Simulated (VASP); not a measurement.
# As in VASP: a series of runs

As is run at these levels: PBE+D3(BJ); tasks: single point.

Everything below comes from runs of VASP 6.6.1. Logs are shortened: lines on timing, memory, paths and dates and some standing lists are left out, and cuts for length are marked.

## 1. The cell of the first run

The cell holds a sheet with vacuum, 4 atoms: a = 3.581 Å, b = 3.581 Å, c = 35.373 Å, α = 90.00°, β = 90.00°, γ = 120.00°.

## 2. Single point, PBE+D3(BJ)

Contents of INCAR:

```
SYSTEM = As
PREC     = Accurate       ! precision mode
ENCUT    = 400            ! plane-wave cutoff, eV
EDIFF    = 1E-6           ! SCF threshold, eV
ISMEAR   = 0              ! smearing method
SIGMA    = 0.02           ! smearing width, eV
LREAL    = .FALSE.        ! projectors in reciprocal space
LASPH    = .TRUE.         ! aspherical terms in the spheres
NELM     = 120            ! most SCF steps
ALGO     = Normal         ! electronic algorithm
ISIF     = 2              ! what is computed and relaxed
LWAVE    = .FALSE.        ! write WAVECAR
LCHARG   = .FALSE.        ! write CHGCAR
LDIPOL   = .TRUE.       
IDIPOL   = 3            
DIPOL    = 0.5 0.5 0.283
GGA      = PE             ! functional
IVDW     = 12             ! dispersion correction
NBANDS   = 18             ! bands
GGA_COMPAT= .FALSE.      
NELMDL   = -8
```

Contents of KPOINTS:

```
Automatic mesh
0
G
  9 9 1
  0 0 0
```

Contents of POSCAR:

```
As
1.0
    3.5808680682     -0.0000002750      0.0000000000
   -1.7904337959      3.1011228522      0.0000000000
    0.0000000000      0.0000000000     35.3725712000
As
4
Direct
    0.6666666667      0.3333333333      0.2404745926
    0.3333333333      0.6666666667      0.2010525464
    0.3333333333      0.6666666667      0.3249352524
    0.6666666667      0.3333333333      0.3643572986
```

Potentials or basis: VASP PAW PBE potentials, release 64 (As).

Launch:

```bash
$ cat potpaw_PBE.64/As/POTCAR > POTCAR
$ mpirun -np 1 vasp_std > vasp.out
```

OUTCAR:

```text
SYSTEM = As
   PREC = Accurate
   ENCUT = 400
   EDIFF = 1E-6
   ISMEAR = 0
   LREAL = .FALSE.
   LASPH = .TRUE.
   NELM = 120
   ISIF = 2
   GGA = PE
   IVDW = 12
   NELMDL = -8
 IVDW          = 12

 ion  position               nearest neighbor table
   1  0.667  0.333  0.240-   2 2.49   2 2.49   2 2.49
   2  0.333  0.667  0.201-   1 2.49   1 2.49   1 2.49
   3  0.333  0.667  0.325-   4 2.49   4 2.49   4 2.49
   4  0.667  0.333  0.364-   3 2.49   3 2.49   3 2.49

  LATTYP: Found a hexagonal cell.
 ALAT       =     3.5808680682
 C/A-ratio  =     9.8782112399

  Lattice vectors:

 A1 = (   3.5808680682,  -0.0000002750,   0.0000000000)
 A2 = (  -1.7904337959,   3.1011228522,   0.0000000000)
 A3 = (   0.0000000000,   0.0000000000,  35.3725712000)

Analysis of symmetry for initial positions (statically):
=====================================================================
 Subroutine PRICEL returns:
 Original cell was already a primitive cell.

 Routine SETGRP: Setting up the symmetry group for a
 hexagonal supercell.

 Subroutine GETGRP returns: Found 12 space group operations
 (whereof  6 operations were pure point group operations)
 out of a pool of 24 trial point group operations.

The static configuration has the point symmetry C_3v.
 The point group associated with its full space group is D_3d.

Analysis of symmetry for dynamics (positions and initial velocities):
=====================================================================
 Subroutine PRICEL returns:
 Original cell was already a primitive cell.

 Routine SETGRP: Setting up the symmetry group for a
 hexagonal supercell.

 Subroutine GETGRP returns: Found 12 space group operations
 (whereof  6 operations were pure point group operations)
 out of a pool of 24 trial point group operations.

The dynamic configuration has the point symmetry C_3v.
 The point group associated with its full space group is D_3d.

 Subroutine INISYM returns: Found 12 space group operations
 (whereof  6 operations are pure point group operations),
 and found     1 'primitive' translations

----------------------------------------------------------------------------------------

                                     Primitive cell

  volume of cell :     392.8022

  direct lattice vectors                    reciprocal lattice vectors
     3.580868068 -0.000000275  0.000000000     0.279261907  0.161231908  0.000000000
    -1.790433796  3.101122852  0.000000000     0.000000025  0.322463860  0.000000000
[... 86 lines left out ...]
   PSTRESS=    0.0 pullay stress
   NELECT =      20.0000    total number of electrons
   NUPDOWN=      -1.0000    fix difference up-down
   EMIN   =  10.00;   EMAX   =-10.00  energy-range for DOS
   EFERMI =   0.00;   METHOD = LEGACY
   ISMEAR =     0;   SIGMA  =   0.02  broadening in eV -4-tet -1-fermi 0-gaus
   EFERMI_NEDOS =   21; number of points for ismear=-14 and -15
   IALGO  =     38    algorithm
   IMIX   =      4    mixing-type and parameters
     AMIX     =   0.40;   BMIX     =  1.00
     AMIX_MAG =   1.60;   BMIX_MAG =  1.00
  volume/ion in A,a.u.               =      98.20       662.69
  Fermi-wavevector in a.u.,A,eV,Ry     =   0.606774  1.146636  5.009318  0.368175
  Thomas-Fermi vector in A             =   1.660991
   LORBIT       =      0    0 simple, 1 ext, 2 COOP (PROOUT), +10 PAW based schemes
   GGA     = PE    functional components
   LHFCALC =     F    Hartree Fock is set to
   AEXX    =    0.0000 exact exchange contribution
   IVDW    =    12    specifies the selected vdW correction
   LEPSILON=     F    determine dielectric tensor
   LRPA    =     F    only Hartree local field effects (RPA)
 non-spin polarized calculation
 Gauss-broadening in eV      SIGMA  =   0.02
  energy-cutoff  :      400.00
  volume of cell :      392.80
 maximum number of plane-waves:      7172
 NGX is ok and might be reduce to    24

 dipolmoment           0.000000      0.000000     -0.000001 electrons x Angstroem

 number of electron      19.9999997 magnetization

 dipolmoment           0.000000      0.000000      0.000003 electrons x Angstroem

 Free energy of the ion-electron system (eV)
  ---------------------------------------------------
  ext. energy  EPLUGINS =         0.00000000
  ---------------------------------------------------
  free energy    TOTEN  =       -18.61572822 eV

  energy without entropy =      -18.61572822  energy(sigma->0) =      -18.61572822

 E-fermi :  -2.5689     XC(G=0):  -2.6619

 val. band max:       -2.6898477734   @ k =   0.1111  -0.0000   0.0000
 cond. band min:      -1.9947411707   @ k =   0.3333  -0.0000   0.0000
 fundamental gap:      0.6951066027
 Fermi energy:        -2.5688969235

 k-point     1 :       0.0000    0.0000    0.0000
  band No.  band energies     occupation
      1     -16.9188      2.00000
      2     -16.7431      2.00000
      3     -10.9541      2.00000
      4     -10.0118      2.00000
      5      -4.5759      2.00000
      6      -3.2720      2.00000
[... 229 lines left out ...]
      5      -7.7987      2.00000
      6      -7.5745      2.00000
[... 10 lines left out ...]
     17       4.4993      0.00000
     18       5.7703      0.00000

------------------------ aborting loop because EDIFF is reached ----------------------------------------

 vacuum level on the upper side and lower side of the slab       (xc-potential included)        -0.006        -0.006

 Edisp (eV)   -1.12864

 E8    (eV) :    -0.4950

  FORCE on cell =-STRESS in cart. coord.  units (eV):
  Direction    XX          YY          ZZ          XY          YZ          ZX
  --------------------------------------------------------------------------------------
  -------------------------------------------------------------------------------------
  Total       0.16264     0.16264     0.23461     0.00000    -0.00000     0.00000
  in kB       0.66337     0.66337     0.95692     0.00000    -0.00000     0.00000
  external pressure =        0.76 kB  Pullay stress =        0.00 kB

 VOLUME and BASIS-vectors are now :
 -----------------------------------------------------------------------------
  energy-cutoff  :      400.00
  volume of cell :      392.80
      direct lattice vectors                 reciprocal lattice vectors
     3.580868068 -0.000000275  0.000000000     0.279261907  0.161231908  0.000000000
    -1.790433796  3.101122852  0.000000000     0.000000025  0.322463860  0.000000000
     0.000000000  0.000000000 35.372571200     0.000000000  0.000000000  0.028270492

 POSITION                                       TOTAL-FORCE (eV/Angst)
 -----------------------------------------------------------------------------------
      1.79043      1.03371      8.50620        -0.000000     -0.000000      0.090508
      0.00000      2.06742      7.11175         0.000000     -0.000000     -0.090011
      0.00000      2.06742     11.49380         0.000000      0.000000     -0.090508
      1.79043      1.03371     12.88825        -0.000000     -0.000000      0.090011
 -----------------------------------------------------------------------------------
    total drift:                                0.000000     -0.000000      0.000032

  FREE ENERGIE OF THE ION-ELECTRON SYSTEM (eV)
  ---------------------------------------------------
  free  energy   TOTEN  =       -19.7443663465 eV

  energy  without entropy=      -19.7443663465  energy(sigma->0) =      -19.74436635

 vacuum level on the upper side and lower side of the slab         2.151         2.151
```

OSZICAR:

```text
N       E                     dE             d eps       ncg     rms          rms(c)
DAV:   1     0.123953120313E+03    0.12395E+03   -0.51436E+03   432   0.614E+02
DAV:   2    -0.368851304660E+01   -0.12764E+03   -0.11934E+03   658   0.125E+02
DAV:   3    -0.183836263557E+02   -0.14695E+02   -0.14630E+02   588   0.515E+01
[... 15 lines left out ...]
DAV:  19    -0.186157171618E+02   -0.81137E-05   -0.12440E-07   460   0.961E-04    0.389E-04
DAV:  20    -0.186157250685E+02   -0.79067E-05   -0.23145E-07   426   0.100E-03    0.191E-04
DAV:  21    -0.186157265190E+02   -0.14505E-05   -0.22271E-08   434   0.347E-04    0.104E-04
DAV:  22    -0.186157275385E+02   -0.10195E-05   -0.25712E-08   410   0.308E-04    0.528E-05
DAV:  23    -0.186157282233E+02   -0.68478E-06   -0.10731E-08   366   0.196E-04
   1 F= -.19744366E+02 E0= -.19744366E+02  d E =-.109337E-18
```

stdout:

```text
POSCAR found type information on POSCAR As
 POSCAR found :  1 types and       4 ions
 scaLAPACK will be used
 LDA part: xc-table for (Slater+PW92), standard interpolation
 POSCAR, INCAR and KPOINTS ok, starting setup
 FFT: planning ... GRIDC
 FFT: planning ... GRID_SOFT
 FFT: planning ... GRID
 WAVECAR not read
 entering main loop
```

Wall time 1.9 min (1 thread of Intel Xeon (Emerald Rapids), shared host); peak memory 0.35 GiB.

Results:

```yaml
Free_energy: -19.7444 eV
Largest_force: 0.091 eV/Å
Band_gap_on_the_k_mesh: 0.70 eV (least direct gap 1.56 eV)
Dispersion_energy_per_atom: -0.282 eV
```

Forces in eV/Å, atoms in the order of the input:
```
As   0.000  0.000  0.091
As   0.000  0.000 -0.090
As   0.000  0.000 -0.091
As   0.000  0.000  0.090
```

## 3. Single point, PBE+D3(BJ)

Contents of INCAR:

```
PREC     = Accurate       # precision mode
ENCUT    = 400            # plane-wave cutoff, eV
EDIFF    = 1E-6           # SCF threshold, eV
ISMEAR   = 0              # smearing method
SIGMA    = 0.01           # smearing width, eV
LREAL    = False          # projectors in reciprocal space
LASPH    = True           # aspherical terms in the spheres
NELM     = 120            # most SCF steps
ALGO     = Normal         # electronic algorithm
ISIF     = 2              # what is computed and relaxed
LWAVE    = False          # write WAVECAR
LCHARG   = True           # write CHGCAR
LDIPOL   = True         
IDIPOL   = 3            
DIPOL    = 0.5 0.5 0.283
GGA      = PE             # functional
IVDW     = 12             # dispersion correction
LELF     = True           # ELF
LVHAR    = True         
LVACPOTAV= True         
NBANDS   = 18             # bands
GGA_COMPAT= False        
NELMDL   = -8
```

Contents of KPOINTS:

```
regular mesh
0
Gamma
  9 9 1
```

POSCAR is that of step 2.

Potentials or basis: VASP PAW PBE potentials, release 64 (As).

Launch:

```bash
$ cat potpaw_PBE.64/As/POTCAR > POTCAR
$ mpirun -np 1 vasp_std > vasp.out
```

It took 1.7 min on 1 thread of Intel Xeon (Emerald Rapids), shared host; peak memory 0.36 GiB.

The run converged. Its results:

```yaml
Free_energy: -19.7444 eV
Largest_force: 0.091 eV/Å
Band_gap_on_the_k_mesh: 0.70 eV (least direct gap 1.56 eV)
Dispersion_energy_per_atom: -0.282 eV
Ionisation_potential_of_the_upper_face: 4.85 eV
```

Forces on the atoms (eV/Å):
```
As   0.000  0.000  0.091
As   0.000  0.000 -0.090
As   0.000  0.000 -0.091
As   0.000  0.000  0.090
```

Levels at points of the mesh, in eV from the valence-band top:
```csv
k point,band 8,band 9,band 10,band 11,band 12,band 13
"(0.00, 0.00, 0.00)",-0.46,-0.46,-0.18,1.39,2.19,2.98
```

## 4. Single point, PBE+D3(BJ)

This run uses another cell than the first one.

Contents of INCAR:

```
SYSTEM = As
ALGO = Normal ; DIPOL = 0.5 0.5 0.283
EDIFF = 1E-6 ; ENCUT = 400
GGA = PE ; GGA_COMPAT = .False.
IDIPOL = 3 ; ISIF = 2
ISMEAR = 0 ; IVDW = 12
LASPH = .True. ; LCHARG = .False.
LDIPOL = .True. ; LREAL = .False.
LWAVE = .False. ; NBANDS = 18
NELM = 120 ; NELMDL = -8
PREC = Accurate ; SIGMA = 0.1
```

Contents of KPOINTS:

```
k-points
0
Gamma
  6 6 1
  0 0 0
```

Contents of POSCAR:

```
As
1.0
    3.5939726659     -0.0000002760      0.0000000000
   -1.7969860939      3.1124717671      0.0000000000
    0.0000000000      0.0000000000     35.3725712000
As
4
Direct
    0.6666666667      0.3333333333      0.2413810023
    0.3333333333      0.6666666667      0.2020913031
    0.3333333333      0.6666666667      0.3240288427
    0.6666666667      0.3333333333      0.3633185419
```

Launch:

```bash
$ cat potpaw_PBE.64/As/POTCAR > POTCAR
$ mpirun -np 1 vasp_std > vasp.out
```

It took 58 s on 1 thread of Intel Xeon 8481C, shared host; peak memory 0.36 GiB.

It converged, with:

* Free energy: -19.7017 eV
* Largest force: 0.077 eV/Å
* Band gap on the k mesh: 0.73 eV (least direct gap 1.44 eV)
* Dispersion energy per atom: -0.283 eV

Forces on the atoms (eV/Å):
```
As   0.000  0.000  0.057
As   0.000  0.000 -0.077
As   0.000  0.000 -0.057
As   0.000  0.000  0.077
```

Levels at points of the mesh, in eV from the valence-band top:
```
           k point  band 7  band 8  band 9  band 10  band 11  band 12  band 13  band 14
(0.00, 0.00, 0.00)   -0.59   -0.44   -0.44    -0.08     1.36     2.24     2.98     2.98
(0.50, 0.00, 0.00)   -2.58   -2.51   -2.32    -1.70     1.24     1.36     2.47     3.56
```

## 5. Single point, PBE+D3(BJ)

This run uses another cell than the first one.

Contents of INCAR:

```
PREC = Accurate
ENCUT = 400
EDIFF = 1E-6
ISMEAR = 0
SIGMA = 0.1
LREAL = F
LASPH = T
NELM = 120
ALGO = Normal
ISIF = 2
LWAVE = F
LCHARG = F
LDIPOL = T
IDIPOL = 3
DIPOL = 0.5 0.5 0.500
GGA = PE
IVDW = 12
NBANDS = 18
GGA_COMPAT = F
NELMDL = -8
```

Contents of KPOINTS:

```
Automatic mesh
0
Gamma
  6 6 1
```

Contents of POSCAR:

```
As
1.0
    3.7594990000      0.0000000000      0.0000000000
   -1.8797490000      3.2558220000      0.0000000000
    0.0000000000      0.0000000000     20.0000000000
As
4
Direct
    0.6666666700      0.3333333300      0.4190000000
    0.3333333300      0.6666666700      0.3553428600
    0.3333333300      0.6666666700      0.5810000000
    0.6666666700      0.3333333300      0.6446571400
```

Launch:

```bash
$ cat potpaw_PBE.64/As/POTCAR > POTCAR
$ mpirun -np 1 vasp_std > vasp.out
```

Run time: 63 s. Hardware: 1 thread of Intel Xeon 8481C, shared host; peak memory 0.29 GiB.

It converged, with:

* Free energy: -19.4536 eV
* Largest force: 0.933 eV/Å
* Dispersion energy per atom: -0.251 eV

Forces in eV/Å, atoms in the order of the input:
```
As   0.000  0.000  0.933
As   0.000  0.000 -0.797
As   0.000  0.000 -0.933
As   0.000  0.000  0.797
```

Levels at points of the mesh, in eV from the Fermi level:
```tsv
k point	band 6	band 7	band 8	band 9	band 10	band 11	band 12	band 13	band 14	band 15
(0.00, 0.00, 0.00)	-1.48	-1.40	-1.40	-1.38	-0.25	0.08	0.95	2.30	2.30	2.30
(0.50, 0.00, 0.00)	-3.60	-3.12	-3.01	-2.32	-1.71	0.76	0.82	2.62	3.45	3.48
```

## 6. Overview

```csv
cell,k mesh,smearing,gap on the mesh (eV),largest force (eV/Å)
"a = 3.581, b = 3.581, c = 35.373 Å, angles 90.0, 90.0, 120.0°, 4 atoms, atomic positions A",9 × 9 × 1,gaussian 0.02 eV,0.70,0.09
"a = 3.581, b = 3.581, c = 35.373 Å, angles 90.0, 90.0, 120.0°, 4 atoms, atomic positions A",9 × 9 × 1,gaussian 0.01 eV,0.70,0.09
"a = 3.594, b = 3.594, c = 35.373 Å, angles 90.0, 90.0, 120.0°, 4 atoms, atomic positions B",6 × 6 × 1,gaussian 0.1 eV,0.73,0.08
"a = 3.759, b = 3.759, c = 20.000 Å, angles 90.0, 90.0, 120.0°, 4 atoms, atomic positions C",6 × 6 × 1,gaussian 0.1 eV,-,0.93
```

Alike in all rows: task single point; level PBE+D3(BJ); potentials or basis VASP PAW PBE potentials, release 64 (As); no spin polarisation; cutoff (eV) 400.

Total energies depend on the potentials used, so only differences within one code and one set of settings carry meaning.
